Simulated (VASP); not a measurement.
# K (Im-3m) in VASP: single point with PBEsol

Aim: the single point of K with PBEsol.

Program: VASP 6.6.1. These are calculated values, not measurements. Logs are shortened: lines on timing, memory, paths and dates and some standing lists are left out, and cuts for length are marked.

## 1. The cell of the first run

It takes space group Im-3m (No. 229, cubic). Conventional cell: a = 5.230 Å, b = 5.230 Å, c = 5.230 Å, α = 90.00°, β = 90.00°, γ = 90.00°.

## 2. Single point, PBEsol

INCAR

```
PREC = Accurate ; ENCUT = 500
EDIFF = 1E-6 ; ISMEAR = 0
SIGMA = 0.05 ; LREAL = F
LASPH = T ; NELM = 120
ALGO = Normal ; ISIF = 2
LWAVE = F ; LCHARG = F
GGA = PS ; NBANDS = 10
GGA_COMPAT = F
```

KPOINTS

```
regular mesh
0
Gamma
  10 10 10
```

POSCAR

```
K
1.0
   -2.6150000000      2.6150000000      2.6150000000
    2.6150000000     -2.6150000000      2.6150000000
    2.6150000000      2.6150000000     -2.6150000000
K
1
Direct
    0.0000000000      0.0000000000      0.0000000000
```

Potentials or basis: VASP PAW PBE potentials, release 64 (K_sv).

Command:

```console
$ cat potpaw_PBE.64/K_sv/POTCAR > POTCAR
$ mpirun -np 1 vasp_std > vasp.out
```

OUTCAR:

```text
PREC = Accurate
   ENCUT = 500
   EDIFF = 1E-6
   ISMEAR = 0
   LREAL = F
   LASPH = T
   NELM = 120
   ISIF = 2
   GGA = PS

 ion  position               nearest neighbor table
   1  0.000  0.000  0.000-

  LATTYP: Found a body centered cubic cell.
 ALAT       =     5.2300000000

  Lattice vectors:

 A1 = (  -2.6150000000,   2.6150000000,   2.6150000000)
 A2 = (   2.6150000000,  -2.6150000000,   2.6150000000)
 A3 = (   2.6150000000,   2.6150000000,  -2.6150000000)

Analysis of symmetry for initial positions (statically):
=====================================================================
 Subroutine PRICEL returns:
 Original cell was already a primitive cell.

 Routine SETGRP: Setting up the symmetry group for a
 body centered cubic supercell.

 Subroutine GETGRP returns: Found 48 space group operations
 (whereof 48 operations were pure point group operations)
 out of a pool of 48 trial point group operations.

The static configuration has the point symmetry O_h .

Analysis of symmetry for dynamics (positions and initial velocities):
=====================================================================
 Subroutine PRICEL returns:
 Original cell was already a primitive cell.

 Routine SETGRP: Setting up the symmetry group for a
 body centered cubic supercell.

 Subroutine GETGRP returns: Found 48 space group operations
 (whereof 48 operations were pure point group operations)
 out of a pool of 48 trial point group operations.

The dynamic configuration has the point symmetry O_h .

 Subroutine INISYM returns: Found 48 space group operations
 (whereof 48 operations are pure point group operations),
 and found     1 'primitive' translations

----------------------------------------------------------------------------------------

                                     Primitive cell

  volume of cell :      71.5278

  direct lattice vectors                    reciprocal lattice vectors
    -2.615000000  2.615000000  2.615000000     0.000000000  0.191204589  0.191204589
     2.615000000 -2.615000000  2.615000000     0.191204589  0.000000000  0.191204589
     2.615000000  2.615000000 -2.615000000     0.191204589  0.191204589  0.000000000

  length of vectors
     4.529312862  4.529312862  4.529312862     0.270404123  0.270404123  0.270404123

  position of ions in fractional coordinates (direct lattice)
     0.000000000  0.000000000  0.000000000

  ion indices of the primitive-cell ions
   primitive index   ion index
                 1           1

----------------------------------------------------------------------------------------

 KPOINTS: regular mesh

Automatic generation of k-mesh.
 Grid dimensions read from file:
 generate k-points for:   10   10   10

 Generating k-lattice:

  Cartesian coordinates                     Fractional coordinates (reciprocal lattice)
     0.000000000  0.019120459  0.019120459     0.100000000  0.000000000  0.000000000
     0.019120459  0.000000000  0.019120459     0.000000000  0.100000000  0.000000000
     0.019120459  0.019120459  0.000000000     0.000000000  0.000000000  0.100000000

  Length of vectors
     0.027040412  0.027040412  0.027040412

  Shift w.r.t. Gamma in fractional coordinates (k-lattice)
     0.000000000  0.000000000  0.000000000

 Subroutine IBZKPT returns following result:
 ===========================================

 Found     47 irreducible k-points:

 Following reciprocal coordinates:
            Coordinates               Weight
  0.000000  0.000000  0.000000      1.000000
  0.100000  0.000000  0.000000     12.000000
  0.200000  0.000000  0.000000     12.000000
  0.300000  0.000000  0.000000     12.000000
  0.400000  0.000000  0.000000     12.000000
  0.500000  0.000000  0.000000      6.000000
[... 16 lines left out ...]
  0.300000  0.300000  0.100000      8.000000
 -0.300000  0.300000  0.100000     24.000000
 [... further k-points ...]
   k-points           NKPTS =     47   k-points in BZ     NKDIM =     47   number of bands    NBANDS=     10
   number of dos      NEDOS =    301   number of ions     NIONS =      1
   total plane-waves  NPLWV =  46656
   dimension x,y,z NGX =    36 NGY =   36 NGZ =   36
   dimension x,y,z NGXF=    72 NGYF=   72 NGZF=   72
   ions per type =               1
   NGX,Y,Z   is equivalent  to a cutoff of  13.21, 13.21, 13.21 a.u.
   NGXF,Y,Z  is equivalent  to a cutoff of  26.43, 26.43, 26.43 a.u.
 SYSTEM =  unknown system
   PREC   = accura    normal or accurate (medium, high low for compatibility)
   ISTART =      0    job   : 0-new  1-cont  2-samecut
   ICHARG =      2    charge: 1-file 2-atom 10-const
   ISPIN  =      1    spin polarized calculation?
   LNONCOLLINEAR =      F non collinear calculations
   LSORBIT =      F    spin-orbit coupling
   LASPH  =      T    aspherical Exc in radial PAW
   ENCUT  =  500.0 eV  36.75 Ry    6.06 a.u.   8.26  8.26  8.26*2*pi/ulx,y,z
   NELM   =    120;   NELMIN=  2; NELMDL= -5     # of ELM steps
   EDIFF  = 0.1E-05   stopping-criterion for ELM
   LREAL  =      F    real-space projection
   EDIFFG = 0.1E-04   stopping-criterion for IOM
   NSW    =      0    number of steps for IOM
   IBRION =     -1    ionic relax: 0-MD 1-quasi-New 2-CG
   NFREE  =      0    steps in history (QN), initial steepest desc. (CG)
   ISIF   =      2    stress and relaxation
   ISYM   =      2    0-nonsym 1-usesym 2-fastsym
   POTIM  = 0.5000    time-step for ionic-motion
   TEBEG  =    0.0;   TEEND  =   0.0 temperature during run
   PSTRESS=    0.0 pullay stress
   NELECT =       9.0000    total number of electrons
   NUPDOWN=      -1.0000    fix difference up-down
   EMIN   =  10.00;   EMAX   =-10.00  energy-range for DOS
   EFERMI =   0.00;   METHOD = LEGACY
   ISMEAR =     0;   SIGMA  =   0.05  broadening in eV -4-tet -1-fermi 0-gaus
   EFERMI_NEDOS =   21; number of points for ismear=-14 and -15
   IALGO  =     38    algorithm
   IMIX   =      4    mixing-type and parameters
     AMIX     =   0.40;   BMIX     =  1.00
     AMIX_MAG =   1.60;   BMIX_MAG =  1.00
  volume/ion in A,a.u.               =      71.53       482.69
  Fermi-wavevector in a.u.,A,eV,Ry     =   0.820346  1.550230  9.156290  0.672968
  Thomas-Fermi vector in A             =   1.931312
   LORBIT       =      0    0 simple, 1 ext, 2 COOP (PROOUT), +10 PAW based schemes
   GGA     = PS    functional components
   LHFCALC =     F    Hartree Fock is set to
   AEXX    =    0.0000 exact exchange contribution
   IVDW    =     0    specifies the selected vdW correction
   LEPSILON=     F    determine dielectric tensor
   LRPA    =     F    only Hartree local field effects (RPA)
 non-spin polarized calculation
 Gauss-broadening in eV      SIGMA  =   0.05
  energy-cutoff  :      500.00
  volume of cell :       71.53
 maximum number of plane-waves:      1865
 NGX is ok and might be reduce to    36

 number of electron       9.0000000 magnetization

 Free energy of the ion-electron system (eV)
  ---------------------------------------------------
  ext. energy  EPLUGINS =         0.00000000
  ---------------------------------------------------
  free energy    TOTEN  =        -1.13042650 eV

  energy without entropy =       -1.12839967  energy(sigma->0) =       -1.12941309

 E-fermi :  -0.1136     XC(G=0):  -5.7662

 val. band max:       -0.1178651678   @ k =   0.3000   0.2000   0.0000
 cond. band min:      -0.0222818043   @ k =  -0.4000   0.4000   0.2000
 fundamental gap:      0.0955833635
 Fermi energy:        -0.1136461532

 k-point     1 :       0.0000    0.0000    0.0000
  band No.  band energies     occupation
      1     -32.0828      2.00000
      2     -15.5904      2.00000
      3     -15.5904      2.00000
      4     -15.5904      2.00000
      5      -2.3054      2.00000
      6       4.2158      0.00000
      7       4.2158      0.00000
      8       4.2158      0.00000
      9       5.1541      0.00000
     10       5.1541      0.00000

 k-point     2 :       0.1000    0.0000    0.0000
  band No.  band energies     occupation
      1     -32.0823      2.00000
      2     -15.5978      2.00000
      3     -15.5929      2.00000
      4     -15.5904      2.00000
      5      -2.1783      2.00000
      6       4.0154      0.00000
      7       4.0541      0.00000
      8       4.3184      0.00000
      9       4.9546      0.00000
     10       5.1225      0.00000

 k-point     3 :       0.2000    0.0000    0.0000
  band No.  band energies     occupation
      1     -32.0811      2.00000
      2     -15.6169      2.00000
      3     -15.5992      2.00000
      4     -15.5904      2.00000
      5      -1.8054      2.00000
      6       3.2992      0.00000
      7       3.7081      0.00000
      8       4.6219      0.00000
      9       4.9218      0.00000
     10       5.0910      0.00000

 k-point     4 :       0.3000    0.0000    0.0000
  band No.  band energies     occupation
      1     -32.0797      2.00000
      2     -15.6403      2.00000
      3     -15.6071      2.00000
      4     -15.5904      2.00000
      5      -1.2122      2.00000
      6       2.3794      0.00000
      7       3.3720      0.00000
      8       5.0012      0.00000
      9       5.1134      0.00000
     10       5.1597      0.00000
[... 222 lines left out ...]
 k-point    22 :      -0.2000    0.2000    0.1000
  band No.  band energies     occupation
      1     -32.0807      2.00000
      2     -15.6169      2.00000
      3     -15.6018      2.00000
      4     -15.5964      2.00000
      5      -1.6834      2.00000
      6       3.3383      0.00000
      7       3.6864      0.00000
      8       4.2432      0.00000
      9       4.6387      0.00000
     10       5.5133      0.00000

 k-point    23 :       0.3000    0.3000    0.1000
  band No.  band energies     occupation
      1     -32.0777      2.00000
      2     -15.6378      2.00000
      3     -15.6378      2.00000
      4     -15.6060      2.00000
      5       1.1488      0.00000
      6       1.1488      0.00000
      7       1.5216      0.00000
      8       3.7657      0.00000
      9       5.6297      0.00000
     10       5.6297      0.00000

 k-point    24 :      -0.3000    0.3000    0.1000
  band No.  band energies     occupation
      1     -32.0793      2.00000
      2     -15.6393      2.00000
      3     -15.6098      2.00000
      4     -15.5961      2.00000
      5      -1.0962      2.00000
      6       2.4299      0.00000
      7       3.3851      0.00000
      8       4.2971      0.00000
      9       5.1160      0.00000
     10       5.5426      0.00000

 [... further k-points ...]

------------------------ aborting loop because EDIFF is reached ----------------------------------------

  FORCE on cell =-STRESS in cart. coord.  units (eV):
  Direction    XX          YY          ZZ          XY          YZ          ZX
  --------------------------------------------------------------------------------------
  -------------------------------------------------------------------------------------
  Total       -0.0171752     -0.0171752     -0.0171752     -0.0000000      0.0000000      0.0000000
  in kB       -0.3847133     -0.3847133     -0.3847133     -0.0000000      0.0000000      0.0000000
  external PRESSURE =      -0.3847133 kB  Pullay stress =       0.0000000 kB

 VOLUME and BASIS-vectors are now :
 -----------------------------------------------------------------------------
  energy-cutoff  :      500.00
  volume of cell :       71.53
      direct lattice vectors                 reciprocal lattice vectors
    -2.615000000  2.615000000  2.615000000     0.000000000  0.191204589  0.191204589
     2.615000000 -2.615000000  2.615000000     0.191204589  0.000000000  0.191204589
     2.615000000  2.615000000 -2.615000000     0.191204589  0.191204589  0.000000000

 POSITION                                       TOTAL-FORCE (eV/Angst)
 -----------------------------------------------------------------------------------
      0.00000      0.00000      0.00000         0.000000      0.000000      0.000000
 -----------------------------------------------------------------------------------
    total drift:                               -0.000000      0.000000      0.000000

  FREE ENERGIE OF THE ION-ELECTRON SYSTEM (eV)
  ---------------------------------------------------
  free  energy   TOTEN  =        -1.1304265028 eV

  energy  without entropy=       -1.1283996680  energy(sigma->0) =       -1.12941309
```

Wall time 25 s (1 thread of Intel Xeon (Emerald Rapids), shared host); peak memory 0.2 GiB.

Results:

* Free energy: -1.1304 eV
* Pressure: 0.0 GPa
* Band gap on the k mesh: zero (an odd number of electrons rules out a gap without spin polarisation)

Caveat: the PAW data sets were made with another functional, which shifts forces and pressure a little.

The gap in the log of VASP goes by the Fermi energy; the results here count the filled bands.